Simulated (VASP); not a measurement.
# Si (Pm-3m) in VASP: notebook

Si is run at these levels: LDA; tasks: single point, relaxation of cell and atoms.

Program: VASP 6.6.1. These are calculated values, not measurements. Logs are shortened: lines on timing, memory, paths and dates and some standing lists are left out, and cuts for length are marked.

### 1 The cell of the first run

It takes space group Pm-3m (No. 221, cubic). Conventional cell: a = 2.501 Å, b = 2.501 Å, c = 2.501 Å, α = 90.00°, β = 90.00°, γ = 90.00°. Si (site symmetry m-3m) has 6 Si at 2.50 Å within 3.3 Å.

This isn't the form of Si at room conditions, which is diamond.

### 2 Single point, LDA

The input, INCAR:

```
SYSTEM = Si
PREC = Accurate
ENCUT = 500
EDIFF = 1E-6
ISMEAR = -1
SIGMA = 0.1
LREAL = .FALSE.
LASPH = .TRUE.
NELM = 120
ALGO = Normal
ISIF = 2
LWAVE = .FALSE.
LCHARG = .FALSE.
GGA = CA
NBANDS = 8
GGA_COMPAT = .FALSE.
```

The input, KPOINTS:

```
regular mesh
0
G
  16 16 16
  0 0 0
```

The input, POSCAR:

```
Si
1.0
    2.5007026859      0.0000000000      0.0000000000
    0.0000000000      2.5007026859      0.0000000000
    0.0000000000      0.0000000000      2.5007026859
Si
1
Direct
    0.0000000000      0.0000000000      0.0000000000
```

Potentials or basis: VASP PAW LDA potentials, release 64 (Si).

On the command line:

```console
> cat potpaw_LDA.64/Si/POTCAR > POTCAR
> mpirun -np 1 vasp_std > vasp.out
```

OUTCAR:

```text
SYSTEM = Si
   PREC = Accurate
   ENCUT = 500
   EDIFF = 1E-6
   ISMEAR = -1
   LREAL = .FALSE.
   LASPH = .TRUE.
   NELM = 120
   ISIF = 2
   GGA = CA

 ion  position               nearest neighbor table
   1  0.000  0.000  0.000-

  LATTYP: Found a simple cubic cell.
 ALAT       =     2.5007026859

  Lattice vectors:

 A1 = (   2.5007026859,   0.0000000000,   0.0000000000)
 A2 = (   0.0000000000,   2.5007026859,   0.0000000000)
 A3 = (   0.0000000000,   0.0000000000,   2.5007026859)

Analysis of symmetry for initial positions (statically):
=====================================================================
 Subroutine PRICEL returns:
 Original cell was already a primitive cell.

 Routine SETGRP: Setting up the symmetry group for a
 simple cubic supercell.

 Subroutine GETGRP returns: Found 48 space group operations
 (whereof 48 operations were pure point group operations)
 out of a pool of 48 trial point group operations.

The static configuration has the point symmetry O_h .

Analysis of symmetry for dynamics (positions and initial velocities):
=====================================================================
 Subroutine PRICEL returns:
 Original cell was already a primitive cell.

 Routine SETGRP: Setting up the symmetry group for a
 simple cubic supercell.

 Subroutine GETGRP returns: Found 48 space group operations
 (whereof 48 operations were pure point group operations)
 out of a pool of 48 trial point group operations.

The dynamic configuration has the point symmetry O_h .

 Subroutine INISYM returns: Found 48 space group operations
 (whereof 48 operations are pure point group operations),
 and found     1 'primitive' translations

----------------------------------------------------------------------------------------

                                     Primitive cell

  volume of cell :      15.6382

  direct lattice vectors                    reciprocal lattice vectors
     2.500702686  0.000000000  0.000000000     0.399887602  0.000000000  0.000000000
     0.000000000  2.500702686  0.000000000     0.000000000  0.399887602  0.000000000
     0.000000000  0.000000000  2.500702686     0.000000000  0.000000000  0.399887602

  length of vectors
     2.500702686  2.500702686  2.500702686     0.399887602  0.399887602  0.399887602

  position of ions in fractional coordinates (direct lattice)
     0.000000000  0.000000000  0.000000000

  ion indices of the primitive-cell ions
   primitive index   ion index
                 1           1

----------------------------------------------------------------------------------------

 KPOINTS: regular mesh

Automatic generation of k-mesh.
 Grid dimensions read from file:
 generate k-points for:   16   16   16

 Generating k-lattice:

  Cartesian coordinates                     Fractional coordinates (reciprocal lattice)
     0.024992975  0.000000000  0.000000000     0.062500000  0.000000000  0.000000000
     0.000000000  0.024992975  0.000000000     0.000000000  0.062500000  0.000000000
     0.000000000  0.000000000  0.024992975     0.000000000  0.000000000  0.062500000

  Length of vectors
     0.024992975  0.024992975  0.024992975

  Shift w.r.t. Gamma in fractional coordinates (k-lattice)
     0.000000000  0.000000000  0.000000000

 Subroutine IBZKPT returns following result:
 ===========================================

 Found    165 irreducible k-points:

 Following reciprocal coordinates:
            Coordinates               Weight
  0.000000  0.000000  0.000000      1.000000
  0.062500  0.000000  0.000000      6.000000
  0.125000  0.000000  0.000000      6.000000
  0.187500  0.000000  0.000000      6.000000
  0.250000  0.000000  0.000000      6.000000
  0.312500  0.000000  0.000000      6.000000
[... 16 lines left out ...]
  0.437500  0.125000  0.000000     24.000000
  0.500000  0.125000  0.000000     12.000000
 [... further k-points ...]
   k-points           NKPTS =    165   k-points in BZ     NKDIM =    165   number of bands    NBANDS=      8
   number of dos      NEDOS =    301   number of ions     NIONS =      1
   total plane-waves  NPLWV =   5832
   dimension x,y,z NGX =    18 NGY =   18 NGZ =   18
   dimension x,y,z NGXF=    36 NGYF=   36 NGZF=   36
   ions per type =               1
   NGX,Y,Z   is equivalent  to a cutoff of  11.97, 11.97, 11.97 a.u.
   NGXF,Y,Z  is equivalent  to a cutoff of  23.93, 23.93, 23.93 a.u.
 SYSTEM =  Si
   PREC   = accura    normal or accurate (medium, high low for compatibility)
   ISTART =      0    job   : 0-new  1-cont  2-samecut
   ICHARG =      2    charge: 1-file 2-atom 10-const
   ISPIN  =      1    spin polarized calculation?
   LNONCOLLINEAR =      F non collinear calculations
   LSORBIT =      F    spin-orbit coupling
   LASPH  =      T    aspherical Exc in radial PAW
   ENCUT  =  500.0 eV  36.75 Ry    6.06 a.u.   4.56  4.56  4.56*2*pi/ulx,y,z
   NELM   =    120;   NELMIN=  2; NELMDL= -5     # of ELM steps
   EDIFF  = 0.1E-05   stopping-criterion for ELM
   LREAL  =      F    real-space projection
   EDIFFG = 0.1E-04   stopping-criterion for IOM
   NSW    =      0    number of steps for IOM
   IBRION =     -1    ionic relax: 0-MD 1-quasi-New 2-CG
   NFREE  =      0    steps in history (QN), initial steepest desc. (CG)
   ISIF   =      2    stress and relaxation
   ISYM   =      2    0-nonsym 1-usesym 2-fastsym
   POTIM  = 0.5000    time-step for ionic-motion
   TEBEG  =    0.0;   TEEND  =   0.0 temperature during run
   PSTRESS=    0.0 pullay stress
   NELECT =       4.0000    total number of electrons
   NUPDOWN=      -1.0000    fix difference up-down
   EMIN   =  10.00;   EMAX   =-10.00  energy-range for DOS
   EFERMI =   0.00;   METHOD = LEGACY
   ISMEAR =    -1;   SIGMA  =   0.10  broadening in eV -4-tet -1-fermi 0-gaus
   EFERMI_NEDOS =   21; number of points for ismear=-14 and -15
   IALGO  =     38    algorithm
   IMIX   =      4    mixing-type and parameters
     AMIX     =   0.40;   BMIX     =  1.00
     AMIX_MAG =   1.60;   BMIX_MAG =  1.00
  volume/ion in A,a.u.               =      15.64       105.53
  Fermi-wavevector in a.u.,A,eV,Ry     =   1.039201  1.963805 14.693450  1.079938
  Thomas-Fermi vector in A             =   2.173720
   LORBIT       =      0    0 simple, 1 ext, 2 COOP (PROOUT), +10 PAW based schemes
   GGA     = CA    functional components
   LHFCALC =     F    Hartree Fock is set to
   AEXX    =    0.0000 exact exchange contribution
   IVDW    =     0    specifies the selected vdW correction
   LEPSILON=     F    determine dielectric tensor
   LRPA    =     F    only Hartree local field effects (RPA)
 non-spin polarized calculation
  energy-cutoff  :      500.00
  volume of cell :       15.64
 maximum number of plane-waves:       432
   NGX =  9   NGY =  9   NGZ =  9

 number of electron       3.9999999 magnetization

 Free energy of the ion-electron system (eV)
  ---------------------------------------------------
  ext. energy  EPLUGINS =         0.00000000
  ---------------------------------------------------
  free energy    TOTEN  =        -5.68680776 eV

  energy without entropy =       -5.67224655  energy(sigma->0) =       -5.67952716

 E-fermi :   8.6143     XC(G=0): -10.8483

 val. band max:        8.5078956468   @ k =   0.5000   0.3750   0.0625
 cond. band min:       8.6314146880   @ k =   0.5000   0.4375   0.4375
 fundamental gap:      0.1235190412
 Fermi energy:         8.6142901619

 k-point     1 :       0.0000    0.0000    0.0000
  band No.  band energies     occupation
      1      -4.7928      2.00000
      2      16.1416      0.00000
      3      16.1416      0.00000
      4      16.4940      0.00000
      5      16.4940      0.00000
      6      16.4940      0.00000
      7      24.6414      0.00000
      8      33.6225      0.00000

 k-point     2 :       0.0625    0.0000    0.0000
  band No.  band energies     occupation
      1      -4.7041      2.00000
      2      14.1321      0.00000
      3      16.2131      0.00000
      4      16.5669      0.00000
      5      16.5669      0.00000
      6      18.3687      0.00000
      7      24.9637      0.00000
      8      32.9805      0.00000

 k-point     3 :       0.1250    0.0000    0.0000
  band No.  band energies     occupation
      1      -4.4385      2.00000
      2      11.9499      0.00000
      3      16.4246      0.00000
      4      16.7851      0.00000
      5      16.7851      0.00000
      6      20.1001      0.00000
      7      25.9590      0.00000
      8      31.5109      0.00000

 k-point     4 :       0.1875    0.0000    0.0000
  band No.  band energies     occupation
      1      -3.9978      2.00000
      2       9.8294      0.00001
      3      16.7656      0.00000
      4      17.1456      0.00000
      5      17.1456      0.00000
      6      21.4513      0.00000
      7      27.5539      0.00000
      8      29.7805      0.00000

 k-point     5 :       0.2500    0.0000    0.0000
  band No.  band energies     occupation
      1      -3.3858      2.00000
      2       7.8133      1.99934
      3      17.2145      0.00000
      4      17.6420      0.00000
      5      17.6420      0.00000
      6      22.5540      0.00000
      7      28.0462      0.00000
      8      28.0462      0.00000
[... 177 lines left out ...]
 k-point    22 :       0.3750    0.1250    0.0000
  band No.  band energies     occupation
      1      -1.3376      2.00000
      2       4.5330      2.00000
      3      14.6975      0.00000
      4      19.2400      0.00000
      5      20.4191      0.00000
      6      22.3861      0.00000
      7      25.2501      0.00000
      8      26.6823      0.00000

 k-point    23 :       0.4375    0.1250    0.0000
  band No.  band energies     occupation
      1      -0.3365      2.00000
      2       3.0563      2.00000
      3      15.3350      0.00000
      4      19.9076      0.00000
      5      19.9523      0.00000
      6      22.2827      0.00000
      7      24.1376      0.00000
      8      27.0650      0.00000

 k-point    24 :       0.5000    0.1250    0.0000
  band No.  band energies     occupation
      1       0.3038      2.00000
      2       2.2567      2.00000
      3      15.6265      0.00000
      4      19.6240      0.00000
      5      20.2312      0.00000
      6      22.3789      0.00000
      7      23.6649      0.00000
      8      27.1205      0.00000

 [... further k-points ...]

------------------------ aborting loop because EDIFF is reached ----------------------------------------

  FORCE on cell =-STRESS in cart. coord.  units (eV):
  Direction    XX          YY          ZZ          XY          YZ          ZX
  --------------------------------------------------------------------------------------
  -------------------------------------------------------------------------------------
  Total        0.0043674      0.0043674      0.0043674     -0.0000000     -0.0000000      0.0000000
  in kB        0.4474539      0.4474539      0.4474539     -0.0000000     -0.0000000      0.0000000
  external PRESSURE =       0.4474539 kB  Pullay stress =       0.0000000 kB

 VOLUME and BASIS-vectors are now :
 -----------------------------------------------------------------------------
  energy-cutoff  :      500.00
  volume of cell :       15.64
      direct lattice vectors                 reciprocal lattice vectors
     2.500702686  0.000000000  0.000000000     0.399887602  0.000000000  0.000000000
     0.000000000  2.500702686  0.000000000     0.000000000  0.399887602  0.000000000
     0.000000000  0.000000000  2.500702686     0.000000000  0.000000000  0.399887602

 POSITION                                       TOTAL-FORCE (eV/Angst)
 -----------------------------------------------------------------------------------
      0.00000      0.00000      0.00000         0.000000      0.000000      0.000000
 -----------------------------------------------------------------------------------
    total drift:                                0.000000     -0.000000      0.000000

  FREE ENERGIE OF THE ION-ELECTRON SYSTEM (eV)
  ---------------------------------------------------
  free  energy   TOTEN  =        -5.6868077615 eV

  energy  without entropy=       -5.6722465542  energy(sigma->0) =       -5.67952716
```

It took 18 s on 1 thread of Intel Xeon (Emerald Rapids), shared host; peak memory 0.12 GiB.

What came out:

- Free energy: -5.6868 eV
- Pressure: 0.0 GPa
- Band gap on the k mesh: zero (bands 2 and 3 overlap by 10.44 eV)

### 3 Relaxation of cell and atoms, LDA

This run uses another cell than the first one, of 17.28 Å³/atom.

The input, INCAR:

```
PREC = Accurate
ENCUT = 500
EDIFF = 1E-7
ISMEAR = -1
SIGMA = 0.1
LREAL = False
LASPH = True
NELM = 120
ALGO = Normal
ISIF = 3
LWAVE = False
LCHARG = False
GGA = CA
IBRION = 2
NSW = 60
EDIFFG = -0.005
GGA_COMPAT = False
NELMIN = 4
```

The input, KPOINTS:

```
Automatic mesh
0
Gamma
  16 16 16
```

The input, POSCAR:

```
Si
1.0
    2.5853216280      0.0000000000      0.0000000000
    0.0000000000      2.5853216280      0.0000000000
    0.0000000000      0.0000000000      2.5853216280
Si
1
Direct
    0.0000000000      0.0000000000      0.0000000000
```

Potentials or basis: VASP PAW LDA potentials, release 64 (Si).

On the command line:

```console
> cat potpaw_LDA.64/Si/POTCAR > POTCAR
> mpirun -np 1 vasp_std > vasp.out
```

It took 19 s on 1 thread of Intel Xeon (Emerald Rapids), shared host; peak memory 0.12 GiB.

The run converged. Its results:

```yaml
Free_energy: -5.6870 eV
Relaxed_volume: 15.64 Å³/atom
Relaxed_cell: a = 2.501 Å, b = 2.501 Å, c = 2.501 Å, α = 90.00°, β = 90.00°, γ = 90.00°
Space_group_after_relaxing_to_0.1_Å: Pm-3m (No. 221)
Energy_gained_by_relaxing: 48.5 meV/atom
Ionic_steps: 3
Pressure_after_relaxing: 0.0 GPa
Band_gap_on_the_k_mesh: zero (bands 2 and 3 overlap by 10.44 eV)
```

The path:
```csv
step,energy change (eV),largest force (eV/Å),pressure (GPa),volume (Å³)
1,0.0000,0.0000,-8.68,17.28
2,-0.0400,0.0000,4.64,15.04
3,-0.0485,0.0000,0.01,15.64
```

Final structure:
```yaml
crystal:
  lattice:
    - [2.50101, 0.00000, 0.00000]
    - [0.00000, 2.50101, 0.00000]
    - [0.00000, 0.00000, 2.50101]
  atoms:
    - { symbol: Si, position: [0.00000, 0.00000, 0.00000] }
```

Levels at points of the mesh, in eV from the Fermi level:
| k point | band 1 | band 2 | band 3 | band 4 | band 5 | band 6 |
| --- | --- | --- | --- | --- | --- | --- |
| (0.00, 0.00, 0.00) | -13.40 | 7.53 | 7.53 | 7.88 | 7.88 | 7.88 |
| (0.50, 0.00, 0.00) | -8.66 | -6.68 | 10.19 | 11.34 | 11.34 | 14.77 |
| (0.50, 0.50, 0.00) | -3.38 | -2.91 | -2.91 | 1.40 | 14.68 | 17.43 |
| (0.50, 0.50, 0.50) | 0.62 | 0.62 | 0.62 | 3.92 | 5.15 | 5.15 |

### 4 Single point, LDA

This run uses another cell than the first one, of 13.14 Å³/atom.

The input, INCAR:

```
ALGO = Normal
EDIFF = 1E-6
ENCUT = 500
GGA_COMPAT = F
ISIF = 2
ISMEAR = -1
LASPH = T
LCHARG = F
LREAL = F
LWAVE = F
NBANDS = 8
NELM = 120
PREC = Accurate
SIGMA = 0.1
```

The input, KPOINTS:

```
k-points
0
Gamma
  16 16 16
```

The input, POSCAR:

```
Si
1.0
    2.3595100016      0.0000000000      0.0000000000
    0.0000000000      2.3595100016      0.0000000000
    0.0000000000      0.0000000000      2.3595100016
Si
1
Direct
    0.0000000000      0.0000000000      0.0000000000
```

On the command line:

```console
> cat potpaw_LDA.64/Si/POTCAR > POTCAR
> mpirun -np 1 vasp_std > vasp.out
```

Run time: 7.7 s. Hardware: 1 thread of Intel Xeon 8481C, shared host; peak memory 0.11 GiB.

Results (log left out):

- Free energy: -5.5011 eV
- Pressure: 27.6 GPa
- Band gap on the k mesh: zero (bands 2 and 3 overlap by 10.49 eV)

Levels at points of the mesh, in eV from the Fermi level:
```
           k point  band 1  band 2  band 3  band 4  band 5
(0.00, 0.00, 0.00)  -15.03    7.53    7.53    9.11    9.11
(0.50, 0.00, 0.00)   -9.37   -7.96   10.59   13.46   13.46
(0.50, 0.50, 0.00)   -3.46   -3.46   -2.96    0.51   17.80
(0.50, 0.50, 0.50)    0.81    0.81    0.81    4.78    4.78
```

Caveat: the cell stands under pressure.

### 5 Overview

| task | cell | gap on the mesh (eV) | pressure (GPa) |
| --- | --- | --- | --- |
| single point | a = 2.501 Å, 1 atom | none | 0.0 |
| relaxation of cell and atoms | relaxed from a = 2.585 Å, 1 atom | none | 0.0 |
| single point | a = 2.360 Å, 1 atom | none | 27.6 |

Alike in all rows: level LDA; potentials or basis VASP PAW LDA potentials, release 64 (Si); no spin polarisation; k mesh 16 × 16 × 16; cutoff (eV) 500; smearing fermi-dirac 0.1 eV.

Caveats: the cell stands under pressure (at least some runs).

Total energies depend on the potentials used, so only differences within one code and one set of settings carry meaning.

The gap in the log of VASP goes by the Fermi energy; the results here count the filled bands.